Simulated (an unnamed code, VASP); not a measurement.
SiO2: VASP beside the unnamed code

```
Si O
1.0
     1.33875   -2.32262   -0.18471
    -4.02478   -2.32945    0.11887
     0.51210   -0.42328   -9.28336
Si O
4 8
Direct
  0.86831 0.69537 0.24898
  0.36829 0.19537 0.24900
  0.63169 0.80462 0.75102
  0.13171 0.30462 0.75100
  0.41473 0.85196 0.14959
  0.91472 0.35213 0.14961
  0.32185 0.53896 0.34845
  0.82187 0.03872 0.34843
  0.08517 0.64804 0.85042
  0.58519 0.14786 0.85038
  0.17823 0.96105 0.65155
  0.67824 0.46129 0.65155
```

Change from the starting cell: cell x2, atoms moved at random (sigma 0.05 Å) and cell strained at random (1.5 %), then relaxed without symmetry.

Alike in both runs: functional PBE; dispersion D3(BJ); k mesh 6 × 4 × 2; occupations gaussian, width 0.1 eV; no spin polarisation.

The unnamed code relaxed the structure, and its values are those at the end. VASP's run is a single point on that final structure, the one shown.

|  | VASP | unnamed code |
| --- | --- | --- |
| version | VASP 6.6.1 | unnamed code |
| potentials or method | VASP PAW PBE potentials, release 64 (Si, O), cutoff 520 eV | scalar-relativistic, plane waves, PAW |
| valence electrons in the cell | 64 | 64 |

The unnamed code gave:

| Quantity | Value |
| --- | --- |
| gap on the k mesh at the Fermi level (eV) | 6.19 |
| least direct gap on the mesh (eV) | 6.42 |
| pressure (GPa) | 0.0 |
| rms of the force components (eV/Å) | 0.008 |

Task: Which values does VASP return?

Result: gap on the k mesh at the Fermi level (eV): 6.16; least direct gap on the mesh (eV): 6.40; pressure (GPa): 0.5; rms of the force components (eV/Å): 0.009.

Time and hardware:

|  | VASP | unnamed code |
| --- | --- | --- |
| wall time | not given | 71 s |
| run on | 1 core | 1 thread |
| processor | AMD EPYC 9R45 (Zen 5) | Intel Xeon 6975P-C (Granite Rapids) |
| launch command | `mpirun -np 1 vasp_std > vasp.out` | `dft run input.yaml --threads 1 --pin off --max-ram 2560MiB --backend cpu --events-out ev --progress --plain --runs-dir out` |

Each time is that of a single run on a shared host, so it is rough. The unnamed code's time covers its whole relaxation, of 10 steps. The unnamed code was a development build.
